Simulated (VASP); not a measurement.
**P2C3: single point with PBE+D3(BJ)**

P2C3:

```
P C
1.0
     2.87930    0.00000    0.00000
    -1.43965    2.49354    0.00000
     0.00000    0.00000    6.58130
P C
2 3
Cartesian
  0.0000 1.6624 1.4254
  1.4396 0.8312 5.1559
  0.0000 1.6624 4.4312
  1.4396 0.8312 2.1501
  0.0000 0.0000 0.0000
```

```
Program                : VASP 6.6.1
Task                   : single point
Functional             : PBE
Dispersion             : D3(BJ)
Potentials or basis    : VASP PAW PBE potentials, release 64 (P, C)
Cutoff                 : 600 eV
k mesh                 : 12 × 12 × 6
Occupations            : gaussian, width 0.1 eV
Spin                   : no spin polarisation
Dipole correction      : no
Further INCAR settings : ALGO = Normal; EDIFF = 1e-06; NBANDS = 19; ISYM = 0
```

```yaml
Pressure: -5.7 GPa
Largest_force: 0.039 eV/Å
Band_gap_on_the_k_mesh: zero (bands 11 and 12 overlap by 1.91 eV)
Dispersion_energy_per_atom: -0.323 eV
```

Forces on the atoms (eV/Å):
```
P    0.000  0.000  0.007
P    0.000  0.000 -0.007
C    0.000  0.000  0.039
C    0.000  0.000 -0.039
C    0.000  0.000  0.000
```

Stress tensor (GPa, compression positive):
```
-5.76  0.00  0.00
 0.00 -5.76  0.00
 0.00  0.00 -5.53
```

Levels at points of the mesh, in eV from the Fermi level:
```tsv
k point	band 8	band 9	band 10	band 11	band 12	band 13	band 14	band 15
(0.00, 0.00, 0.00)	-1.72	-1.72	0.12	0.12	2.24	4.67	4.67	5.21
(0.50, 0.00, 0.00)	-4.09	-2.58	-1.81	-0.74	-0.39	-0.24	3.68	3.78
(0.00, 0.50, 0.00)	-4.09	-2.58	-1.81	-0.74	-0.39	-0.24	3.68	3.78
(0.50, 0.50, 0.00)	-4.09	-2.58	-1.81	-0.74	-0.39	-0.24	3.68	3.78
(0.00, 0.00, 0.50)	-1.82	-0.59	-0.15	0.13	0.13	4.52	4.52	5.30
(0.50, 0.00, 0.50)	-4.41	-3.74	-3.54	0.00	0.00	0.60	3.61	4.89
(0.00, 0.50, 0.50)	-4.41	-3.74	-3.54	0.00	0.00	0.60	3.61	4.89
(0.50, 0.50, 0.50)	-4.41	-3.74	-3.54	0.00	0.00	0.60	3.61	4.89
```

Wall time 5.2 min on 1 thread of Intel Xeon 8259CL, with other jobs on the host, peak memory 0.49 GiB.

Caveat: the cell stands under tension.
